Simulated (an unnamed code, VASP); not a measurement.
# One calculation of Ba2H, two programs

```xyz
3
Lattice="-2.0000 2.0000 4.9063 2.0000 -2.0000 4.9063 2.0000 2.0000 -4.9063" Properties=species:S:1:pos:R:3 pbc="T T T"
Ba    0.0000    0.0000    6.5254
Ba    0.0000    0.0000    3.2872
H     0.0000    0.0000    0.0000
```

Alike in both runs: task relaxation of cell and atoms; functional PBE; k mesh 6 × 6 × 6; occupations gaussian, width 0.1 eV; no spin polarisation.

```csv
,VASP,unnamed code
version,VASP 6.6.1,unnamed code
potentials or method,"VASP PAW PBE potentials, release 64 (Ba_sv, H), cutoff 600 eV","scalar-relativistic, plane waves, PAW"
valence electrons in the cell,21,21
```

|  | VASP | unnamed code | unnamed code less VASP |
| --- | --- | --- | --- |
| gap on the k mesh at the Fermi level, each at its own relaxed structure (eV) | none | none | - |
| relaxed volume (Å³/atom) | 35.96 | 35.00 | -0.960 |
| relaxed length of the cell vector where the two differ most in proportion (Å) | 7.772 | 7.720 | -0.0517 |

A gap of «none» marks a metal or a gap that the smearing closes.

The k mesh is coarse, so the values compare programs but aren't converged. Spin-orbit coupling is off throughout. Noted on VASP's run: the volume moved by over 15 %.

Wall times: PBE cell relaxation in the unnamed code, 66 s on one thread of Intel Xeon Platinum 8259CL (Skylake/Cascade Lake). The hosts were shared with other jobs. The unnamed code was a development build.
